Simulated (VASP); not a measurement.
# CsPbCl3 (Pm-3m) in VASP: notebook, part 2 of 2

VASP 6.6.1. Earlier steps stand in the parts before.

**3. Single point, r2SCAN+rVV10**

This run uses another cell than the first one, of 35.59 Å³/atom.

Input file POSCAR:

```
CsPbCl3
1.0
    5.6248438424      0.0000000000      0.0000000000
    0.0000000000      5.6248438424      0.0000000000
    0.0000000000      0.0000000000      5.6248438424
Pb Cs Cl
1 1 3
Direct
    0.5000000000      0.5000000000      0.5000000000
    0.0000000000      0.0000000000      0.0000000000
    0.5000000000      0.0000000000      0.5000000000
    0.0000000000      0.5000000000      0.5000000000
    0.5000000000      0.5000000000      0.0000000000
```

Input file INCAR.step1:

```
SYSTEM = CsPbCl3
PREC = Accurate
ENCUT = 520
ISMEAR = -1
SIGMA = 0.05
LREAL = .False.
LASPH = .True.
NELM = 80
NBANDS = 30
GGA = PE
ALGO = Normal
EDIFF = 1E-4
LWAVE = .True.
LCHARG = .False.
```

Input file INCAR.step2:

```
SYSTEM = CsPbCl3
PREC = Accurate
ENCUT = 520
EDIFF = 1E-6
ISMEAR = -1
SIGMA = 0.05
LREAL = .False.
LASPH = .True.
NELM = 80
ALGO = Normal
ISIF = 2
LWAVE = .False.
LCHARG = .False.
METAGGA = R2SCAN
LMIXTAU = .True.
LUSE_VDW = .True.
IVDW_NL = 2
BPARAM = 11.95
CPARAM = 0.0093
NBANDS = 30
ISTART = 1
```

Input file KPOINTS:

```
Automatic mesh
0
Gamma
  5 5 5
  0 0 0
```

Potentials or basis: VASP PAW PBE potentials, release 64 (Pb_d, Cs_sv, Cl).

On the command line:

```sh
> cat potpaw_PBE.64/Pb_d/POTCAR potpaw_PBE.64/Cs_sv/POTCAR potpaw_PBE.64/Cl/POTCAR > POTCAR
> cp INCAR.step1 INCAR
> mpirun -np 1 vasp_std > vasp.out
> cp INCAR.step2 INCAR
> mpirun -np 1 vasp_std > vasp.out
```

Wall time 4 min (1 thread of AMD EPYC 7R13 (Zen 3), shared host); peak memory 0.54 GiB.

It converged, with:

- Free energy: -106.7018 eV
- Pressure: 0.0 GPa
- Band gap on the k mesh: 3.31 eV

Levels at points of the mesh, in eV from the valence-band top:
| k point | band 20 | band 21 | band 22 | band 23 | band 24 | band 25 |
| --- | --- | --- | --- | --- | --- | --- |
| (0.00, 0.00, 0.00) | -2.09 | -2.09 | -2.09 | 4.30 | 5.16 | 5.16 |

Caveat: the PAW data sets were made with another functional, which shifts forces and pressure a little; spin-orbit coupling is left out, which moves the levels of the heavy elements; an odd mesh through Γ misses points on the zone boundary, where band edges can lie.

**4. Single point, PBE**

This run uses another cell than the first one, of 35.22 Å³/atom.

Input file INCAR:

```
SYSTEM = CsPbCl3
ALGO = Normal
EDIFF = 1E-6
ENCUT = 500
GGA = PE
GGA_COMPAT = .False.
ISIF = 2
ISMEAR = 0
LASPH = .True.
LCHARG = .False.
LREAL = .False.
LWAVE = .False.
NBANDS = 30
NELM = 120
PREC = Accurate
SIGMA = 0.01
```

Input file KPOINTS:

```
k-points
0
Gamma
  2 2 2
  0 0 0
```

Edit POSCAR of step 3 so:

```diff
@@ -2,5 +2,5 @@
 1.0
-    5.6248438424      0.0000000000      0.0000000000
-    0.0000000000      5.6248438424      0.0000000000
-    0.0000000000      0.0000000000      5.6248438424
+    5.6050000000      0.0000000000      0.0000000000
+    0.0000000000      5.6050000000      0.0000000000
+    0.0000000000      0.0000000000      5.6050000000
 Pb Cs Cl
```

On the command line:

```sh
> cat potpaw_PBE.64/Pb_d/POTCAR potpaw_PBE.64/Cs_sv/POTCAR potpaw_PBE.64/Cl/POTCAR > POTCAR
> mpirun -np 1 vasp_std > vasp.out
```

It took 26 s on 1 thread of Intel Xeon 8481C, shared host; peak memory 0.25 GiB.

It converged, with:

- Free energy: -16.9254 eV
- Pressure: 3.0 GPa
- Band gap on the k mesh: 1.88 eV

Levels at points of the mesh, in eV from the valence-band top:
```
           k point  band 19  band 20  band 21  band 22  band 23  band 24  band 25  band 26
(0.00, 0.00, 0.00)    -2.61    -2.50    -2.50    -2.50     3.34     4.28     4.28     5.19
(0.50, 0.00, 0.00)    -2.71    -2.61    -2.61    -1.67     2.97     4.68     5.19     5.31
(0.50, 0.50, 0.00)    -2.79    -2.71    -2.19    -0.81     2.47     2.47     4.91     5.38
(0.50, 0.50, 0.50)    -2.17    -2.17    -2.17     0.00     1.88     1.88     1.88     5.10
```

Caveat: the k points lie up to 0.56 Å⁻¹ apart; spin-orbit coupling is left out, which moves the levels of the heavy elements.

**5. Single point, PBE**

This run uses another cell than the first one, of 35.22 Å³/atom.

Input file INCAR:

```
PREC     = Accurate       # precision mode
ENCUT    = 500            # plane-wave cutoff, eV
EDIFF    = 1E-6           # SCF threshold, eV
ISMEAR   = 0              # smearing method
SIGMA    = 0.01           # smearing width, eV
LREAL    = False          # projectors in reciprocal space
LASPH    = True           # aspherical terms in the spheres
NELM     = 120            # most SCF steps
ALGO     = Normal         # electronic algorithm
ISIF     = 2              # what is computed and relaxed
LWAVE    = False          # write WAVECAR
LCHARG   = True           # write CHGCAR
GGA      = PE             # functional
LELF     = True           # ELF
LVHAR    = True         
NBANDS   = 30             # bands
GGA_COMPAT= False
```

Input file KPOINTS:

```
Automatic mesh
0
Gamma
  2 2 2
```

POSCAR is that of step 4.

On the command line:

```sh
> cat potpaw_PBE.64/Pb_d/POTCAR potpaw_PBE.64/Cs_sv/POTCAR potpaw_PBE.64/Cl/POTCAR > POTCAR
> mpirun -np 1 vasp_std > vasp.out
```

Wall time 25 s (1 thread of Intel Xeon 8481C, shared host); peak memory 0.25 GiB.

It converged, with:

| Property | Result |
| --- | --- |
| Free energy | -16.9254 eV |
| Pressure | 3.0 GPa |
| Band gap on the k mesh | 1.88 eV |

Levels at points of the mesh, in eV from the valence-band top:
| k point | band 18 | band 19 | band 20 | band 21 | band 22 | band 23 | band 24 | band 25 | band 26 | band 27 |
| --- | --- | --- | --- | --- | --- | --- | --- | --- | --- | --- |
| (0.00, 0.00, 0.00) | -2.61 | -2.61 | -2.50 | -2.50 | -2.50 | 3.34 | 4.28 | 4.28 | 5.19 | 5.19 |
| (0.50, 0.00, 0.00) | -2.71 | -2.71 | -2.61 | -2.61 | -1.67 | 2.97 | 4.68 | 5.19 | 5.31 | 5.31 |
| (0.50, 0.50, 0.00) | -2.79 | -2.79 | -2.71 | -2.19 | -0.81 | 2.47 | 2.47 | 4.91 | 5.38 | 5.75 |
| (0.50, 0.50, 0.50) | -2.71 | -2.17 | -2.17 | -2.17 | 0.00 | 1.88 | 1.88 | 1.88 | 5.10 | 5.55 |

Caveat: the k points lie up to 0.56 Å⁻¹ apart; spin-orbit coupling is left out, which moves the levels of the heavy elements.

**6. Single point, PBE**

This run uses another cell than the first one, of 35.22 Å³/atom.

Input file INCAR:

```
SYSTEM = CsPbCl3
PREC = Accurate ; ENCUT = 500
EDIFF = 1E-6 ; ISMEAR = -1
SIGMA = 0.02 ; LREAL = .FALSE.
LASPH = .TRUE. ; NELM = 120
ALGO = Normal ; ISIF = 2
LWAVE = .FALSE. ; LCHARG = .FALSE.
GGA = PE ; NBANDS = 30
GGA_COMPAT = .FALSE.
```

Input file KPOINTS:

```
Automatic mesh
0
G
  6 6 6
  0 0 0
```

POSCAR is that of step 5.

Potentials or basis: VASP PAW PBE potentials, release 64 (Pb_d, Cs_sv, Cl).

On the command line:

```sh
> cat potpaw_PBE.64/Pb_d/POTCAR potpaw_PBE.64/Cs_sv/POTCAR potpaw_PBE.64/Cl/POTCAR > POTCAR
> mpirun -np 1 vasp_std > vasp.out
```

OUTCAR:

```text
SYSTEM = CsPbCl3
   PREC = Accurate
   ENCUT = 500
   EDIFF = 1E-6
   ISMEAR = -1
   LREAL = .FALSE.
   LASPH = .TRUE.
   NELM = 120
   ISIF = 2
   GGA = PE

 ion  position               nearest neighbor table
   1  0.500  0.500  0.500-   3 2.80   4 2.80   5 2.80   5 2.80   3 2.80   4 2.80
   2  0.000  0.000  0.000-
   3  0.500  0.000  0.500-   1 2.80   1 2.80
   4  0.000  0.500  0.500-   1 2.80   1 2.80
   5  0.500  0.500  0.000-   1 2.80   1 2.80

  LATTYP: Found a simple cubic cell.
 ALAT       =     5.6050000000

  Lattice vectors:

 A1 = (   5.6050000000,   0.0000000000,   0.0000000000)
 A2 = (   0.0000000000,   5.6050000000,   0.0000000000)
 A3 = (   0.0000000000,   0.0000000000,   5.6050000000)

Analysis of symmetry for initial positions (statically):
=====================================================================
 Subroutine PRICEL returns:
 Original cell was already a primitive cell.

 Routine SETGRP: Setting up the symmetry group for a
 simple cubic supercell.

[... 166 lines left out ...]

 E-fermi :   2.2683     XC(G=0):  -7.8207

 val. band max:        1.8074907903   @ k =   0.5000   0.5000   0.5000
 cond. band min:       3.7477260501   @ k =   0.5000   0.5000   0.5000
 fundamental gap:      1.9402352598
 Fermi energy:         2.2682859308

 k-point     1 :       0.0000    0.0000    0.0000
  band No.  band energies     occupation
      1     -19.5670      2.00000
      2     -15.0112      2.00000
      3     -15.0112      2.00000
      4     -14.7645      2.00000
      5     -14.7645      2.00000
      6     -14.7645      2.00000
[... 649 lines left out ...]
     29       7.3652      0.00000
     30       8.5612      0.00000

------------------------ aborting loop because EDIFF is reached ----------------------------------------

  FORCE on cell =-STRESS in cart. coord.  units (eV):
  Direction    XX          YY          ZZ          XY          YZ          ZX
  --------------------------------------------------------------------------------------
  -------------------------------------------------------------------------------------
  Total        1.8864157      1.8864157      1.8864157     -0.0000000      0.0000000     -0.0000000
  in kB       17.1641041     17.1641041     17.1641041     -0.0000000      0.0000000     -0.0000000
  external PRESSURE =      17.1641041 kB  Pullay stress =       0.0000000 kB

 VOLUME and BASIS-vectors are now :
 -----------------------------------------------------------------------------
  energy-cutoff  :      500.00
  volume of cell :      176.09
      direct lattice vectors                 reciprocal lattice vectors
     5.605000000  0.000000000  0.000000000     0.178412132  0.000000000  0.000000000
     0.000000000  5.605000000  0.000000000     0.000000000  0.178412132  0.000000000
     0.000000000  0.000000000  5.605000000     0.000000000  0.000000000  0.178412132

 POSITION                                       TOTAL-FORCE (eV/Angst)
 -----------------------------------------------------------------------------------
      2.80250      2.80250      2.80250         0.000000      0.000000      0.000000
      0.00000      0.00000      0.00000         0.000000      0.000000      0.000000
      2.80250      0.00000      2.80250         0.000000      0.000000      0.000000
      0.00000      2.80250      2.80250         0.000000      0.000000      0.000000
      2.80250      2.80250      0.00000         0.000000      0.000000      0.000000
 -----------------------------------------------------------------------------------
    total drift:                                0.000000     -0.000000     -0.000000

  FREE ENERGIE OF THE ION-ELECTRON SYSTEM (eV)
  ---------------------------------------------------
  free  energy   TOTEN  =       -17.4995972136 eV

  energy  without entropy=      -17.4995972136  energy(sigma->0) =      -17.49959721
```

Wall time 84 s (1 thread of Intel Xeon 8481C, shared host); peak memory 0.31 GiB.

Results:

* Free energy: -17.4996 eV
* Pressure: 1.7 GPa
* Band gap on the k mesh: 1.94 eV

Caveat: spin-orbit coupling is left out, which moves the levels of the heavy elements.

**7. Overview**

| level | cell | k mesh | cutoff (eV) | smearing | gap on the mesh (eV) | pressure (GPa) |
| --- | --- | --- | --- | --- | --- | --- |
| RPBE+D4 | a = 5.737 Å, 5 atoms | 5 × 5 × 5 | 520 | fermi-dirac 0.05 eV | 3.21 | 0.0 |
| r2SCAN+rVV10 | a = 5.625 Å, 5 atoms | 5 × 5 × 5 | 520 | fermi-dirac 0.05 eV | 3.31 | 0.0 |
| PBE | a = 5.605 Å, 5 atoms | 2 × 2 × 2 | 500 | gaussian 0.01 eV | 1.88 | 3.0 |
| PBE | a = 5.605 Å, 5 atoms | 6 × 6 × 6 | 500 | fermi-dirac 0.02 eV | 1.94 | 1.7 |

Alike in all rows: task single point; potentials or basis VASP PAW PBE potentials, release 64 (Pb_d, Cs_sv, Cl); no spin polarisation.

Caveats: some runs use coarse meshes; spin-orbit coupling is left out, which moves the levels of the heavy elements; the PAW data sets were made with another functional, which shifts forces and pressure a little (at least some runs); an odd mesh through Γ misses points on the zone boundary, where band edges can lie (at least some runs).

Absolute energies hang on the potentials; compare differences alone.
